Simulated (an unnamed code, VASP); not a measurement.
# One calculation of CsScAgC6N6, two programs

```
Cs Sc Ag C N
1.0
     0.00000    5.31200    5.31200
     5.31200    0.00000    5.31200
     5.31200    5.31200    0.00000
Cs Sc Ag C N
1 1 1 6 6
Direct
  0.75000 0.75000 0.75000
  0.50000 0.50000 0.50000
  0.00000 0.00000 0.00000
  0.80968 0.19032 0.19032
  0.19032 0.19032 0.80968
  0.80968 0.19032 0.80968
  0.19032 0.80968 0.80968
  0.80968 0.80968 0.19032
  0.19032 0.80968 0.19032
  0.69955 0.30045 0.30045
  0.30045 0.30045 0.69955
  0.69955 0.30045 0.69955
  0.30045 0.69955 0.69955
  0.69955 0.69955 0.30045
  0.30045 0.69955 0.30045
```

Alike in both runs: task single point; functional PBE; k mesh 4 × 4 × 4; occupations gaussian, width 0.1 eV; collinear spin.

|  | VASP | unnamed code |
| --- | --- | --- |
| version | VASP 6.6.1 | unnamed code |
| potentials or method | VASP PAW PBE potentials, release 64 (Cs_sv, Sc_sv, Ag_sv_GW, C, N) | scalar-relativistic, plane waves, PAW |
| plane-wave cutoff (eV) | 700 | 420 |
| valence electrons in the cell | 93 | 93 |

VASP gave:

* gap on the k mesh at the Fermi level (eV): none
* pressure (GPa): 11.9
* rms of the force components (eV/Å): 1.051
* net moment per atom (μB): 0.09
* size of the moment on the site where the two differ most (μB): 0.09

**Question.** Which values does the unnamed code return?

**Answer.** gap on the k mesh at the Fermi level (eV): none; pressure (GPa): 11.5; rms of the force components (eV/Å): 1.200; net moment per atom (μB): 0.09; size of the moment on the site where the two differ most (μB): 0.04.

Site moments also hang on the region over which each program counts them. Atom by atom the forces differ by 0.181 eV/Å (rms over components). A gap of «none» marks a metal or a gap that the smearing closes.

Neither program's run includes spin-orbit coupling. Noted on VASP's run: the standard files for N, O and F lose accuracy on very short bonds.

Time and hardware:

- unnamed code: 130 s of wall time on 1 thread of an Arm Neoverse N1, started by `dft run input.yaml --threads 1 --pin off --max-ram 2560MiB --backend cpu --events-out ev --progress --plain --runs-dir out`.

Each time is that of a single run on a shared host, so it is rough. A time includes anything else that the run computed. The unnamed code was a development build. These times show the scale of the cost.
